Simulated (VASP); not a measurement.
The system is LaB6.

```
CELL_PARAMETERS angstrom
4.15460 0.00000 0.00000
0.00000 4.15460 0.00000
0.00000 0.00000 4.15460
ATOMIC_POSITIONS crystal
La 0.00000 0.00000 0.00000
B 0.50000 0.50000 0.20700
B 0.50000 0.50000 0.79300
B 0.20700 0.50000 0.50000
B 0.79300 0.50000 0.50000
B 0.50000 0.20700 0.50000
B 0.50000 0.79300 0.50000
```

* Program: VASP 6.6.1
* Task: relaxation of cell and atoms
* Functional: r2SCAN
* Potentials or basis: VASP PAW PBE potentials, release 64 (La, B)
* Cutoff: 550 eV
* k mesh: 6 × 6 × 6
* Occupations: methfessel-paxton, width 0.0104 eV
* Spin: no spin polarisation

At the start: pressure 1.9 GPa; volume 10.24 Å³/atom.

Question: Where does the relaxation end?

Answer: Over 6 steps the energy falls by 23.9 meV/atom and the volume is 10.22 Å³/atom (-0.2 %); space group Pm-3m (No. 221, to 0.1 Å) before and after.

The path:
| step | energy change (eV) | largest force (eV/Å) | pressure (GPa) | volume (Å³) |
| --- | --- | --- | --- | --- |
| 1 | 0.0000 | 1.8662 | 1.93 | 71.71 |
| 2 | 0.5738 | 4.0272 | -3.12 | 73.00 |
| 3 | -0.1652 | 0.0092 | -1.38 | 72.13 |
| 4 | -0.1652 | 0.0279 | -1.33 | 72.12 |
| 5 | -0.1672 | 0.0226 | 0.54 | 71.35 |
| 6 | -0.1676 | 0.0076 | 0.00 | 71.57 |

Final structure:
```
La B
1.0
     4.15186    0.00000    0.00000
     0.00000    4.15186    0.00000
     0.00000    0.00000    4.15186
La B
1 6
Direct
  0.00000 0.00000 0.00000
  0.50000 0.50000 0.19980
  0.50000 0.50000 0.80020
  0.19980 0.50000 0.50000
  0.80020 0.50000 0.50000
  0.50000 0.19980 0.50000
  0.50000 0.80020 0.50000
```

Caveat: the PAW data sets were made with another functional, which shifts forces and pressure a little; an odd number of electrons without spin polarisation forces a metal; a magnetic or distorted state may lie lower.

Cost: the r2SCAN cell relaxation behind this (7 atoms in its input) needed 6.2 min of wall time on one MPI rank of Intel Xeon 8259CL. Launch command: `mpirun -np 1 vasp_std > vasp.out`. The host was shared, so the time is rough.
